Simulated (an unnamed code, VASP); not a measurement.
**InP in VASP and in the unnamed code**

Contents of POSCAR:

```
InP
1.0
    0.0000000000      2.9537876370      2.9537876370
    2.9537876370      0.0000000000      2.9537876370
    2.9537876370      2.9537876370      0.0000000000
In P
1 1
Direct
    0.0000000000      0.0000000000      0.0000000000
    0.2500000000      0.2500000000      0.2500000000
```

Contents of INCAR.step1:

```
SYSTEM = InP
ALGO = Normal ; EDIFF = 1E-5
ENCUT = 520 ; GGA = PE
ISIF = 2 ; ISMEAR = 0
LASPH = .True. ; LREAL = .False.
LWAVE = .True. ; NBANDS = 16
NELM = 100 ; PREC = Accurate
SIGMA = 0.01
```

The input INCAR.step2:

```
SYSTEM = InP
AEXX = 0.1 ; ALGO = Normal
EDIFF = 1E-6 ; ENCUT = 520
GGA = PE ; ISIF = 2
ISMEAR = 0 ; ISTART = 1
LASPH = .True. ; LCHARG = .True.
LELF = .True. ; LHFCALC = .True.
LREAL = .False. ; LVHAR = .True.
LWAVE = .False. ; NBANDS = 16
NELM = 100 ; PREC = Accurate
PRECFOCK = Normal ; SIGMA = 0.01
```

KPOINTS

```
k-points
0
Gamma
  4 4 4
  0 0 0
```

Input for the unnamed code:

```yaml
crystal:
  lattice:
    - [0.0, 2.953787637, 2.953787637]
    - [2.953787637, 0.0, 2.953787637]
    - [2.953787637, 2.953787637, 0.0]
  atoms:
    - { symbol: In, position: [0.0, 0.0, 0.0] }
    - { symbol: P, position: [0.25, 0.25, 0.25] }
kpoints:
  mp_grid: { grid: [4, 4, 4] }
hamiltonian:
  xc: { exchange: pbe, correlation: pbe, exx: { coeff: 0.1 } }
scf:
  occupations: { method: fixed }
  n_extra_bands: 4
output:
  forces: true
  stress: true
  eigenvalues: true
```

Alike in both runs: task single point; functional PBE-based global hybrid with a share of 0.1 of exact exchange; k mesh 4 × 4 × 4; no spin polarisation.

|  | VASP | unnamed code |
| --- | --- | --- |
| version | VASP 6.6.1 | unnamed code |
| potentials or method | VASP PAW PBE potentials, release 64 (In_d, P) | plane waves |
| plane-wave cutoff (eV) | 520 | 420 |
| occupations | gaussian, width 0.01 eV | fixed |
| valence electrons in the cell | 18 | 18 |

VASP gave:

```
gap on the k mesh at the Fermi level (eV) : 1.17
pressure (GPa)                            : 0.6
```

Problem. Which values does the unnamed code return?

Solution. gap on the k mesh at the Fermi level (eV): 1.15; pressure (GPa): 1.0.

VASP's potentials were made for PBE, not for PBE-based global hybrid. The unnamed code's warnings: stress exchange threshold loose, stress scf threshold loose.

The k mesh is coarse, so the values compare programs but aren't converged.

Run times:

|  | VASP | unnamed code |
| --- | --- | --- |
| wall time | not given | 7.4 s |
| run on | 1 core | 4 threads |
| processor | Intel Xeon Platinum 8259CL (Skylake/Cascade Lake) | Arm Neoverse N1 |
| launch command | `mpirun -np 1 vasp_std > vasp.out` | `dft run input.yaml --threads 4 --pin off --max-ram 3686MiB --backend cpu --events-out ev --progress --plain --runs-dir out` |

Each run was timed once on a shared host, so it is rough. A run may also have computed things that aren't shown. The unnamed code was a development build.
